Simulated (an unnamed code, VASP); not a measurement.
Two plane-wave programs on Mo

```
Mo
1.0
    -1.57930    1.57930    1.57930
     1.57930   -1.57930    1.57930
     1.57930    1.57930   -1.57930
Mo
1
Cartesian
  0.0000 0.0000 0.0000
```

Alike in both runs: task single point; functional PBE; k mesh 18 × 18 × 18; occupations gaussian, width 0.05 eV; non-collinear spin, spin-orbit coupling.

|  | VASP | unnamed code |
| --- | --- | --- |
| version | VASP 6.6.1 | unnamed code |
| potentials or method | VASP PAW PBE potentials, release 64 (Mo_sv) | plane waves, PAW |
| plane-wave cutoff (eV) | 520 | 420 |
| valence electrons in the cell | 14 | 14 |

|  | VASP | unnamed code | unnamed code less VASP |
| --- | --- | --- | --- |
| pressure (GPa) | 1.0 | 0.5 | -0.50 |

With one functional, cell and mesh, what is left measures potentials, basis and numerics.
